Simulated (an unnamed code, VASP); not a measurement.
**Two plane-wave programs on Cu**

```xyz
2
Lattice="4.1589 0.0000 0.0000 -3.4449 2.3300 0.0000 0.0000 0.0000 2.4755" Properties=species:S:1:pos:R:3 pbc="T T T"
Cu   -2.4270    2.0181    0.6189
Cu    3.1410    0.3119    1.8566
```

Alike in both runs: task relaxation of cell and atoms; functional BLYP; dispersion D3(BJ); k mesh 14 × 14 × 13; occupations fermi-dirac, width 0.05 eV; no spin polarisation.

```csv
,VASP,unnamed code
version,VASP 6.6.1,unnamed code
potentials or method,"VASP PAW PBE potentials, release 64 (Cu), cutoff 600 eV","plane waves, PAW"
valence electrons in the cell,22,38
```

VASP gave:

```
relaxed volume (Å³/atom)                                                      : 11.75
relaxed length of the cell vector where the two differ most in proportion (Å) : 4.120
```

Estimate the unnamed code's values.

relaxed volume (Å³/atom): 11.71; relaxed length of the cell vector where the two differ most in proportion (Å): 4.115.

VASP's potentials were made for PBE, not for BLYP. VASP's potentials hold 22 valence electrons a cell and the unnamed code's 38, so a difference there can come from the potentials and not from the codes.
